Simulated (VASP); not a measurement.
# NaB2 (Fmmm) in VASP: a series of runs

The runs below take NaB2 through single point, with PBE.

All numbers are computed with VASP 6.6.1; they aren't measurements. Logs are shortened: lines on timing, memory, paths and dates and some standing lists are left out, and cuts for length are marked.

## Step 1: The cell of the first run

It takes space group Fmmm (No. 69, orthorhombic). The conventional cell has a = 3.171 Å, b = 5.543 Å, c = 9.713 Å, α = 90.00°, β = 90.00°, γ = 90.00°. Within 3.3 Å of Na (site symmetry mmm) lie 6 B at 2.50 to 2.84 Å and 6 Na at 3.17 to 3.19 Å. B (site symmetry mm2) has 2 B at 1.59 Å within 2.1 Å.

## Step 2: Single point, PBE

File INCAR:

```
PREC = Accurate
ENCUT = 520
EDIFF = 1E-6
ISMEAR = 0
SIGMA = 0.1
LREAL = False
LASPH = True
NELM = 80
ALGO = Normal
ISIF = 2
LWAVE = False
LCHARG = True
GGA = PE
LELF = True
LVHAR = True
NBANDS = 14
```

File KPOINTS:

```
regular mesh
0
Gamma
  6 6 6
```

File POSCAR:

```
NaB2
1.0
    0.0000000000      2.7713501157      4.8564197824
    1.5853249702      0.0000000000      4.8564197824
    1.5853249702      2.7713501157      0.0000000000
Na B
1 2
Direct
    0.0000000000      0.0000000000      0.0000000000
    0.7427991416      0.7427991416      0.2572008584
    0.2572008584      0.2572008584      0.7427991416
```

Potentials or basis: VASP PAW PBE potentials, release 64 (Na_pv, B).

Launch:

```
> cat potpaw_PBE.64/Na_pv/POTCAR potpaw_PBE.64/B/POTCAR > POTCAR
> mpirun -np 1 vasp_std > vasp.out
```

OUTCAR:

```text
PREC = Accurate
   ENCUT = 520
   EDIFF = 1E-6
   ISMEAR = 0
   LREAL = False
   LASPH = True
   NELM = 80
   ISIF = 2
   GGA = PE

 ion  position               nearest neighbor table
   1  0.000  0.000  0.000-
   2  0.743  0.743  0.257-   3 1.59   3 1.59
   3  0.257  0.257  0.743-   2 1.59   2 1.59

  LATTYP: Found a face centered orthorhombic cell.
 ALAT       =     3.1706499404
 B/A-ratio  =     1.7481274614
 C/A-ratio  =     3.0633591684

  Lattice vectors:

 A1 = (   0.0000000000,   2.7713501157,   4.8564197824)
 A2 = (   1.5853249702,   0.0000000000,   4.8564197824)
 A3 = (   1.5853249702,   2.7713501157,   0.0000000000)

Analysis of symmetry for initial positions (statically):
=====================================================================
 Subroutine PRICEL returns:
 Original cell was already a primitive cell.

 Routine SETGRP: Setting up the symmetry group for a
 face centered orthorhombic supercell.

 Subroutine GETGRP returns: Found  8 space group operations
 (whereof  8 operations were pure point group operations)
 out of a pool of  8 trial point group operations.

The static configuration has the point symmetry D_2h.

Analysis of symmetry for dynamics (positions and initial velocities):
=====================================================================
 Subroutine PRICEL returns:
 Original cell was already a primitive cell.

 Routine SETGRP: Setting up the symmetry group for a
 face centered orthorhombic supercell.

 Subroutine GETGRP returns: Found  8 space group operations
 (whereof  8 operations were pure point group operations)
 out of a pool of  8 trial point group operations.

The dynamic configuration has the point symmetry D_2h.

 Subroutine INISYM returns: Found  8 space group operations
 (whereof  8 operations are pure point group operations),
 and found     1 'primitive' translations

----------------------------------------------------------------------------------------

                                     Primitive cell

  volume of cell :      42.6733

  direct lattice vectors                    reciprocal lattice vectors
     0.000000000  2.771350116  4.856419782    -0.315392749  0.180417479  0.102956503
     1.585324970  0.000000000  4.856419782     0.315392749 -0.180417479  0.102956503
     1.585324970  2.771350116  0.000000000     0.315392749  0.180417479 -0.102956503

  length of vectors
     5.591528822  5.108626857  3.192747520     0.377654729  0.377654729  0.377654729

  position of ions in fractional coordinates (direct lattice)
     0.000000000  0.000000000  0.000000000
     0.742799142  0.742799142  0.257200858
[... 93 lines left out ...]
   EFERMI =   0.00;   METHOD = LEGACY
   ISMEAR =     0;   SIGMA  =   0.10  broadening in eV -4-tet -1-fermi 0-gaus
   EFERMI_NEDOS =   21; number of points for ismear=-14 and -15
   IALGO  =     38    algorithm
   IMIX   =      4    mixing-type and parameters
     AMIX     =   0.40;   BMIX     =  1.00
     AMIX_MAG =   1.60;   BMIX_MAG =  1.00
  volume/ion in A,a.u.               =      14.22        95.99
  Fermi-wavevector in a.u.,A,eV,Ry     =   1.101549  2.081627 16.509460  1.213411
  Thomas-Fermi vector in A             =   2.237978
   LORBIT       =      0    0 simple, 1 ext, 2 COOP (PROOUT), +10 PAW based schemes
   GGA     = PE    functional components
   LHFCALC =     F    Hartree Fock is set to
   AEXX    =    0.0000 exact exchange contribution
   IVDW    =     0    specifies the selected vdW correction
   LEPSILON=     F    determine dielectric tensor
   LRPA    =     F    only Hartree local field effects (RPA)
 non-spin polarized calculation
 Gauss-broadening in eV      SIGMA  =   0.10
  energy-cutoff  :      520.00
  volume of cell :       42.67
 maximum number of plane-waves:      1166
 NGX is ok and might be reduce to    42

 number of electron      12.9999995 magnetization

 Free energy of the ion-electron system (eV)
  ---------------------------------------------------
  ext. energy  EPLUGINS =         0.00000000
  ---------------------------------------------------
  free energy    TOTEN  =       -13.12717915 eV

  energy without entropy =      -13.12416393  energy(sigma->0) =      -13.12567154

 E-fermi :   2.3533     XC(G=0):  -8.9589

 val. band max:        2.3011347459   @ k =  -0.3333   0.1667   0.0000
 cond. band min:       2.3721997771   @ k =  -0.3333   0.0000   0.3333
 fundamental gap:      0.0710650312
 Fermi energy:         2.3532678779

 k-point     1 :       0.0000    0.0000    0.0000
  band No.  band energies     occupation
      1     -22.1200      2.00000
      2     -22.0873      2.00000
      3     -22.0429      2.00000
      4      -8.0252      2.00000
      5      -0.8662      2.00000
      6      -0.3139      2.00000
      7       2.5299      0.01251
      8       4.9964      0.00000
      9       9.9503      0.00000
     10      11.0123      0.00000
     11      11.7971      0.00000
     12      13.8935      0.00000
     13      14.1372      0.00000
     14      15.8209      0.00000
[... 377 lines left out ...]
      1     -22.1519      2.00000
      2     -22.0944      2.00000
      3     -22.0399      2.00000
      4      -7.4629      2.00000
      5      -1.5484      2.00000
      6      -0.5139      2.00000
      7       2.9724      0.00000
      8       5.1115      0.00000
      9       8.8624      0.00000
     10      10.2142      0.00000
     11      12.0505      0.00000
     12      12.4501      0.00000
     13      13.6413      0.00000
     14      15.4901      0.00000

 [... further k-points ...]

------------------------ aborting loop because EDIFF is reached ----------------------------------------

  FORCE on cell =-STRESS in cart. coord.  units (eV):
  Direction    XX          YY          ZZ          XY          YZ          ZX
  --------------------------------------------------------------------------------------
  -------------------------------------------------------------------------------------
  Total        0.0118040      0.0437609      0.0243662      0.0000000      0.0000000      0.0000000
  in kB        0.4431854      1.6430126      0.9148344      0.0000000      0.0000000      0.0000000
  external PRESSURE =       1.0003442 kB  Pullay stress =       0.0000000 kB

 VOLUME and BASIS-vectors are now :
 -----------------------------------------------------------------------------
  energy-cutoff  :      520.00
  volume of cell :       42.67
      direct lattice vectors                 reciprocal lattice vectors
     0.000000000  2.771350116  4.856419782    -0.315392749  0.180417479  0.102956503
     1.585324970  0.000000000  4.856419782     0.315392749 -0.180417479  0.102956503
     1.585324970  2.771350116  0.000000000     0.315392749  0.180417479 -0.102956503

 POSITION                                       TOTAL-FORCE (eV/Angst)
 -----------------------------------------------------------------------------------
      0.00000      0.00000      0.00000         0.000000      0.000000     -0.000000
      1.58532      2.77135      7.21469         0.000000      0.000000     -0.001528
      1.58532      2.77135      2.49815         0.000000      0.000000      0.001528
 -----------------------------------------------------------------------------------
    total drift:                               -0.000000      0.000000      0.000000

  FREE ENERGIE OF THE ION-ELECTRON SYSTEM (eV)
  ---------------------------------------------------
  free  energy   TOTEN  =       -13.1271791532 eV

  energy  without entropy=      -13.1241639297  energy(sigma->0) =      -13.12567154
```

stdout:

```text
POSCAR found type information on POSCAR NaB
 POSCAR found :  2 types and       3 ions
 scaLAPACK will be used
 LDA part: xc-table for (Slater+PW92), standard interpolation
 POSCAR, INCAR and KPOINTS ok, starting setup
 FFT: planning ... GRIDC
 FFT: planning ... GRID_SOFT
 FFT: planning ... GRID
 WAVECAR not read
 entering main loop
```

Wall time 30 s (1 thread of Intel Xeon Platinum 8275CL at 3.00GHz (Skylake/Cascade Lake), shared host); peak memory 0.19 GiB.

Results:

- Free energy: -13.1272 eV
- Pressure: 0.1 GPa
- Band gap on the k mesh: zero (an odd number of electrons rules out a gap without spin polarisation)

Stress tensor (GPa, compression positive):
```
0.04 0.00 0.00
0.00 0.16 0.00
0.00 0.00 0.09
```

Levels at points of the mesh, in eV from the Fermi level:
```tsv
k point	band 4	band 5	band 6	band 7	band 8	band 9
(0.00, 0.00, 0.00)	-10.38	-3.22	-2.67	0.18	2.64	7.60
(0.50, 0.00, 0.00)	-7.00	-6.95	0.17	0.51	2.07	2.19
(0.50, 0.50, 0.00)	-10.16	-4.62	-2.66	2.65	3.38	6.93
(0.50, 0.00, 0.50)	-7.83	-4.36	-3.42	-1.26	4.40	4.80
(0.00, 0.50, 0.50)	-7.68	-4.25	-3.42	-1.99	2.22	5.04
```

Caveat: the k points lie up to 0.40 Å⁻¹ apart, too coarse for converged energies and pressures of a metal; an odd number of electrons without spin polarisation forces a metal; a magnetic or distorted state may lie lower.

## Step 3: Single point, PBE

This run uses another cell than the first one, of 16.96 Å³/atom.

File INCAR:

```
SYSTEM = NaB2
PREC = Accurate
ENCUT = 520
EDIFF = 1E-6
ISMEAR = 0
SIGMA = 0.1
LREAL = .FALSE.
LASPH = .TRUE.
NELM = 100
ALGO = Normal
ISIF = 2
LWAVE = .FALSE.
LCHARG = .TRUE.
GGA = PE
LELF = .TRUE.
LVHAR = .TRUE.
NBANDS = 14
```

File KPOINTS:

```
regular mesh
0
G
  6 6 6
  0 0 0
```

File POSCAR:

```
NaB2
1.0
    0.0000000000      2.2889425900      6.8668277700
    1.6185268300      0.0000000000      6.8668277700
    1.6185268300      2.2889425900      0.0000000000
Na B
1 2
Direct
    0.0000000000      0.0000000000      0.0000000000
    0.6666666700      0.6666666700      0.3333333300
    0.3333333300      0.3333333300      0.6666666700
```

Potentials or basis: VASP PAW PBE potentials, release 64 (Na_pv, B).

Launch:

```
> cat potpaw_PBE.64/Na_pv/POTCAR potpaw_PBE.64/B/POTCAR > POTCAR
> mpirun -np 1 vasp_std > vasp.out
```

It took 56 s on 1 thread of Intel Xeon Platinum 8275CL at 3.00GHz (Skylake/Cascade Lake), shared host; peak memory 0.24 GiB.

Results (log left out):

```
Free energy            : -7.8307 eV
Pressure               : -12.8 GPa
Largest force          : 1.421 eV/Å
Band gap on the k mesh : zero (an odd number of electrons rules out a gap without spin polarisation)
```

Forces on the atoms (eV/Å):
```
Na   0.000  0.000  0.000
B    0.000  0.000  1.421
B    0.000  0.000 -1.421
```

Stress tensor (GPa, compression positive):
```
 -7.47   0.00   0.00
  0.00 -11.39   0.00
  0.00   0.00 -19.59
```

Levels at points of the mesh, in eV from the Fermi level:
| k point | band 4 | band 5 | band 6 | band 7 | band 8 | band 9 | band 10 | band 11 |
| --- | --- | --- | --- | --- | --- | --- | --- | --- |
| (0.00, 0.00, 0.00) | -8.44 | -6.21 | -3.17 | 2.90 | 3.75 | 4.78 | 5.89 | 6.18 |
| (0.50, 0.00, 0.00) | -4.27 | -4.18 | -1.77 | -1.74 | 1.51 | 2.00 | 5.33 | 5.34 |
| (0.50, 0.50, 0.00) | -8.26 | -6.76 | -1.63 | -0.05 | 4.79 | 5.88 | 6.15 | 6.16 |
| (0.50, 0.00, 0.50) | -3.21 | -1.94 | -1.45 | -0.28 | 1.23 | 1.82 | 3.17 | 4.45 |
| (0.00, 0.50, 0.50) | -3.10 | -1.87 | -1.79 | -0.47 | 1.81 | 1.94 | 3.19 | 3.80 |

Caveat: the k points lie up to 0.40 Å⁻¹ apart, too coarse for converged energies and pressures of a metal; an odd number of electrons without spin polarisation forces a metal; a magnetic or distorted state may lie lower.

The gap in the log of VASP goes by the Fermi energy; the results here count the filled bands.